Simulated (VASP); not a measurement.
# Fe: single point with LDA

Crystal: Fe.

```
CELL_PARAMETERS angstrom
0.00000 2.31205 2.31205
2.31205 0.00000 2.31205
2.31205 2.31205 0.00000
ATOMIC_POSITIONS crystal
Fe 0.12500 0.12500 0.12500
Fe 0.87500 0.87500 0.87500
```

This isn't the form of Fe at room conditions, which is bcc.

| Property | Result |
| --- | --- |
| Program | VASP 6.6.1 |
| Task | single point |
| Functional | LDA |
| Potentials or basis | VASP PAW LDA potentials, release 64 (Fe_sv) |
| Cutoff | 690 eV |
| k mesh | 13 × 13 × 13 |
| Occupations | fermi-dirac, width 0.05 eV |
| Spin | collinear spin, antiferromagnetic start |
| Starting moments | [2.5, -2.5] μB |

```yaml
Pressure: 18.0 GPa
Band_gap_on_the_k_mesh: zero (filled and empty bands overlap)
Net_moment: 0.00 μB per cell
Valence_electrons_inside_the_program's_atomic_spheres: Fe 14.06
```

Levels at points of the mesh, in eV from the Fermi level:
Spin up:
```csv
k point,band 14,band 15,band 16,band 17,band 18,band 19
"(0.00, 0.00, 0.00)",-2.89,-0.47,-0.47,-0.47,1.59,1.59
```
Spin down:
| k point | band 13 | band 14 | band 15 | band 16 | band 17 | band 18 | band 19 | band 20 |
| --- | --- | --- | --- | --- | --- | --- | --- | --- |
| (0.00, 0.00, 0.00) | -2.89 | -2.89 | -0.47 | -0.47 | -0.47 | 1.59 | 1.59 | 15.85 |

Run time: 120 s on 1 thread of Intel(R) Xeon(R) Platinum 8488C (Sapphire Rapids), with other jobs on the host, peak memory 0.22 GiB.

Caveat: the cell stands under pressure; the moments typed at the start vanished in this run.
